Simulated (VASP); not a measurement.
Set up this calculation in VASP 6.6.1, as the native input.

- Task: single point
- Functional: r2SCAN
- Potentials or basis: VASP PAW PBE potentials, release 64 (C)
- Cutoff: 520 eV
- k mesh: 11 × 11 × 4
- Occupations: methfessel-paxton, width 0.1 eV
- Spin: no spin polarisation
- Dipole correction: no
- Further INCAR settings: ALGO = Normal; EDIFF = 1e-06; NBANDS = 16

C:

```
C
1.0
     1.26769   -2.19572    0.00000
     1.26769    2.19572    0.00000
     0.00000    0.00000    7.40482
C
4
Direct
  0.08338 0.91662 0.75314
  0.58338 0.41662 0.24686
  0.91662 0.08338 0.24686
  0.41662 0.58338 0.75314
```

The input as run:

POSCAR

```
C
1.0
    1.2676915958     -2.1957217424      0.0000000000
    1.2676915958      2.1957217424      0.0000000000
    0.0000000000      0.0000000000      7.4048239838
C
4
Direct
    0.0833800000      0.9166200000      0.7531400000
    0.5833800000      0.4166200000      0.2468600000
    0.9166200000      0.0833800000      0.2468600000
    0.4166200000      0.5833800000      0.7531400000
```

INCAR.step1

```
SYSTEM = C
  PREC = Accurate
  ENCUT = 520
  ISMEAR = 1
  SIGMA = 0.1
  LREAL = .FALSE.
  LASPH = .TRUE.
  NELM = 80
  NBANDS = 16
  GGA = PE
  ALGO = Normal
  EDIFF = 1E-4
  LWAVE = .TRUE.
  LCHARG = .FALSE.
```

INCAR.step2

```
SYSTEM = C
  PREC = Accurate
  ENCUT = 520
  EDIFF = 1E-6
  ISMEAR = 1
  SIGMA = 0.1
  LREAL = .FALSE.
  LASPH = .TRUE.
  NELM = 80
  ALGO = Normal
  ISIF = 2
  LWAVE = .FALSE.
  LCHARG = .TRUE.
  METAGGA = R2SCAN
  LMIXTAU = .TRUE.
  LELF = .TRUE.
  LVHAR = .TRUE.
  NBANDS = 16
  ISTART = 1
```

KPOINTS

```
Automatic mesh
0
G
  11 11 4
  0 0 0
```

Potentials or basis: VASP PAW PBE potentials, release 64 (C).

The run is started by

```sh
$ cat potpaw_PBE.64/C/POTCAR > POTCAR
$ cp INCAR.step1 INCAR
$ mpirun -np 1 vasp_std > vasp.out
$ cp INCAR.step2 INCAR
$ mpirun -np 1 vasp_std > vasp.out
```

Results of the run:

```json
{
  "Pressure": "-21.2 GPa",
  "Largest force": "0.034 eV/Å"
}
```

Caveat: the stress differs along the axes, from -31 to -1 GPa; the PAW data sets were made with another functional, which shifts forces and pressure a little.

Run time: 98 s on 1 thread of Intel(R) Xeon(R) 6975P-C (Granite Rapids), with other jobs on the host, peak memory 0.18 GiB.
